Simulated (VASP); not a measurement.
# Gd (P6_3/mmc) in VASP: a series of runs, part 2 of 2

VASP 6.6.1.

### Step 4. Single point, LDA, collinear spin, ferromagnetic start

This run uses another cell than the first one, of 29.37 Å³/atom.

Input file INCAR:

```
ALGO = Normal
EDIFF = 1E-6
ENCUT = 520
GGA = CA
ISIF = 2
ISMEAR = 1
ISPIN = 2
LASPH = T
LCHARG = F
LMAXMIX = 6
LORBIT = 11
LREAL = F
LWAVE = F
MAGMOM = 7.214 7.214
NBANDS = 29
NELM = 150
PREC = Accurate
SIGMA = 0.3
```

Input file KPOINTS:

```
k-points
0
Gamma
  10 10 6
```

Input file POSCAR:

```
Gd
1.0
    3.4841536640      0.0000000000      0.0000000000
   -1.7420768320      3.0173655837      0.0000000000
    0.0000000000      0.0000000000      5.5867162136
Gd
2
Direct
    0.3333333333      0.6666666667      0.2500000000
    0.6666666667      0.3333333333      0.7500000000
```

Potentials or basis: VASP PAW PBE potentials, release 64 (Gd).

On the command line:

```console
$ cat potpaw_PBE.64/Gd/POTCAR > POTCAR
$ mpirun -np 1 vasp_std > vasp.out
```

OUTCAR:

```text
EDIFF = 1E-6
   ENCUT = 520
   GGA = CA
   ISIF = 2
   ISMEAR = 1
   ISPIN = 2
   LASPH = T
   LORBIT = 11
   LREAL = F
   NELM = 150
   PREC = Accurate

 ion  position               nearest neighbor table
   1  0.333  0.667  0.250-   2 3.44   2 3.44   2 3.44   2 3.44   2 3.44   2 3.44
   2  0.667  0.333  0.750-   1 3.44   1 3.44   1 3.44   1 3.44   1 3.44   1 3.44

  LATTYP: Found a hexagonal cell.
 ALAT       =     3.4841536640
 C/A-ratio  =     1.6034643567

  Lattice vectors:

 A1 = (   3.4841536640,   0.0000000000,   0.0000000000)
 A2 = (  -1.7420768320,   3.0173655837,   0.0000000000)
 A3 = (   0.0000000000,   0.0000000000,   5.5867162136)

Analysis of symmetry for initial positions (statically):
=====================================================================
 Subroutine PRICEL returns:
 Original cell was already a primitive cell.

 Routine SETGRP: Setting up the symmetry group for a
 hexagonal supercell.

 Subroutine GETGRP returns: Found 24 space group operations
 (whereof 12 operations were pure point group operations)
 out of a pool of 24 trial point group operations.

The static configuration has the point symmetry D_3d.
 The point group associated with its full space group is D_6h.

Analysis of symmetry for dynamics (positions and initial velocities):
=====================================================================
 Subroutine PRICEL returns:
 Original cell was already a primitive cell.

 Routine SETGRP: Setting up the symmetry group for a
 hexagonal supercell.

 Subroutine GETGRP returns: Found 24 space group operations
 (whereof 12 operations were pure point group operations)
 out of a pool of 24 trial point group operations.

The dynamic configuration has the point symmetry D_3d.
 The point group associated with its full space group is D_6h.

Analysis of structural, dynamic, and magnetic symmetry:
=====================================================================
 Subroutine PRICEL returns:
[... 148 lines left out ...]

 number of electron      35.9999989 magnetization      14.5969586

 Free energy of the ion-electron system (eV)
  ---------------------------------------------------
  ext. energy  EPLUGINS =         0.00000000
  ---------------------------------------------------
  free energy    TOTEN  =       -23.32381296 eV

  energy without entropy =      -23.39819527  energy(sigma->0) =      -23.34860706

 E-fermi :   3.2193     XC(G=0): -10.8022

 val. band max:        3.2177996304   @ k =   0.3000   0.2000   0.5000
 cond. band min:       3.2193054693   @ k =   0.4000   0.2000   0.3333
 fundamental gap:      0.0015058388
 Fermi energy:         3.2193000997

 spin component 1

 k-point     1 :       0.0000    0.0000    0.0000
  band No.  band energies     occupation
      1     -41.4019      1.00000
      2     -41.2850      1.00000
      3     -19.5242      1.00000
      4     -18.6203      1.00000
      5     -18.6203      1.00000
      6     -18.4713      1.00000
[... 757 lines left out ...]
     28       4.9707     -0.00000
     29       5.3099     -0.00000

 [... further k-points ...]

 spin component 2

 k-point     1 :       0.0000    0.0000    0.0000
  band No.  band energies     occupation
      1     -38.5264      1.00000
      2     -38.3823      1.00000
      3     -17.5141      1.00000
      4     -16.4261      1.00000
      5     -16.4261      1.00000
      6     -16.2514      1.00000
[... 757 lines left out ...]
     28       5.9710     -0.00000
     29       6.2845     -0.00000

 [... further k-points ...]
[... 5 lines left out ...]
  --------------------------------------------------------------------------------------
  -------------------------------------------------------------------------------------
  Total       -0.3726732     -0.3726732     -0.4389097      0.0000000      0.0000000     -0.0000000
  in kB      -10.1661597    -10.1661597    -11.9730270      0.0000000      0.0000000     -0.0000000
  external PRESSURE =     -10.7684488 kB  Pullay stress =       0.0000000 kB

 VOLUME and BASIS-vectors are now :
 -----------------------------------------------------------------------------
  energy-cutoff  :      520.00
  volume of cell :       58.73
      direct lattice vectors                 reciprocal lattice vectors
     3.484153664  0.000000000  0.000000000     0.287013748  0.165707464  0.000000000
    -1.742076832  3.017365584  0.000000000     0.000000000  0.331414929  0.000000000
     0.000000000  0.000000000  5.586716214     0.000000000  0.000000000  0.178996026

 POSITION                                       TOTAL-FORCE (eV/Angst)
 -----------------------------------------------------------------------------------
     -0.00000      2.01158      1.39668         0.000000     -0.000000      0.000000
      1.74208      1.00579      4.19004        -0.000000      0.000000      0.000000
 -----------------------------------------------------------------------------------
    total drift:                                0.000000     -0.000000      0.000000

  FREE ENERGIE OF THE ION-ELECTRON SYSTEM (eV)
  ---------------------------------------------------
  free  energy   TOTEN  =       -23.3238129569 eV

  energy  without entropy=      -23.3981952679  energy(sigma->0) =      -23.34860706

 total charge

# of ion       s       p       d       f       tot
--------------------------------------------------
    1        2.079   5.521   0.641   7.005  15.246
    2        2.079   5.521   0.641   7.005  15.246
--------------------------------------------------
tot          4.159  11.041   1.282  14.009  30.491

 magnetization (x)

# of ion       s       p       d       f       tot
--------------------------------------------------
    1        0.006  -0.038   0.153   6.774   6.896
    2        0.006  -0.038   0.153   6.774   6.896
--------------------------------------------------
tot          0.012  -0.075   0.306  13.549  13.791
```

stdout:

```text
POSCAR found type information on POSCAR Gd
 POSCAR found :  1 types and       2 ions
 scaLAPACK will be used
 -----------------------------------------------------------------------------
|                                                                             |
|                                                                             |
|     You enforced a specific xc type in the INCAR file but a different       |
|     I HOPE YOU KNOW WHAT YOU ARE DOING!                                     |
|                                                                             |
 -----------------------------------------------------------------------------

 LDA part: xc-table for (Slater(with rela. corr.)+CA(PZ))
 , standard interpolation
 POSCAR, INCAR and KPOINTS ok, starting setup
 FFT: planning ... GRIDC
 FFT: planning ... GRID_SOFT
 FFT: planning ... GRID
 WAVECAR not read
 entering main loop
```

Wall time 8.4 min (1 thread of AMD EPYC 7R43 (Zen 3), shared host); peak memory 0.24 GiB.

Results:

| Property | Result |
| --- | --- |
| Free energy | -23.3238 eV |
| Pressure | -1.1 GPa |
| Net moment | 14.60 μB per cell |
| Site moments | Gd +6.90 μB |
| Valence electrons inside the program's atomic spheres | Gd 15.25 |

Levels at points of the mesh, in eV from the Fermi level:
Spin up:
| k point | band 23 | band 24 | band 25 | band 26 | band 27 | band 28 |
| --- | --- | --- | --- | --- | --- | --- |
| (0.00, 0.00, 0.00) | -4.22 | -2.49 | 1.51 | 1.51 | 1.65 | 1.79 |
| (0.50, 0.00, 0.00) | -1.97 | -1.90 | -1.40 | 0.51 | 1.23 | 1.45 |
| (0.00, 0.00, 0.50) | -3.37 | -3.37 | 0.72 | 0.72 | 1.43 | 1.43 |
| (0.50, 0.00, 0.50) | -2.24 | -2.24 | -0.40 | -0.40 | 2.23 | 2.23 |
Spin down:
| k point | band 9 | band 10 | band 11 | band 12 | band 13 | band 14 |
| --- | --- | --- | --- | --- | --- | --- |
| (0.00, 0.00, 0.00) | -4.36 | -1.80 | 0.23 | 0.28 | 0.35 | 0.44 |
| (0.50, 0.00, 0.00) | -1.26 | -1.24 | -0.82 | 0.28 | 0.38 | 0.46 |
| (0.00, 0.00, 0.50) | -2.66 | -2.66 | 0.12 | 0.12 | 0.39 | 0.39 |
| (0.50, 0.00, 0.50) | -1.61 | -1.61 | 0.00 | 0.00 | 0.42 | 0.42 |

Caveat: the PAW data sets were made with another functional, which shifts forces and pressure a little; spin-orbit coupling is left out, which moves the levels of the heavy elements; semilocal functionals describe open f shells poorly, which spoils levels, moments and volumes.

### Step 5. Overview

| spin | cell | k mesh | smearing | gap on the mesh (eV) | pressure (GPa) | moment (μB) |
| --- | --- | --- | --- | --- | --- | --- |
| collinear, antiferromagnetic start | a = 3.527, b = 3.527, c = 5.587 Å, angles 90.0, 90.0, 120.0°, 2 atoms | 14 × 14 × 8 | fermi-dirac 0.05 eV | none | -1.3 | 0.00 |
| collinear, ferromagnetic start | a = 3.484, b = 3.484, c = 5.587 Å, angles 90.0, 90.0, 120.0°, 2 atoms | 10 × 10 × 6 | methfessel-paxton 0.2 eV | none | -0.2 | 14.65 |
| collinear, ferromagnetic start | a = 3.484, b = 3.484, c = 5.587 Å, angles 90.0, 90.0, 120.0°, 2 atoms | 10 × 10 × 6 | methfessel-paxton 0.3 eV | none | -1.1 | 14.60 |

Alike in all rows: task single point; level LDA; potentials or basis VASP PAW PBE potentials, release 64 (Gd); cutoff (eV) 520.

Caveats: the PAW data sets were made with another functional, which shifts forces and pressure a little; spin-orbit coupling is left out, which moves the levels of the heavy elements; semilocal functionals describe open f shells poorly, which spoils levels, moments and volumes; the antiferromagnetic order is the one typed at the start, and another may lie lower (at least some runs).

Absolute energies hang on the potentials; compare differences alone.
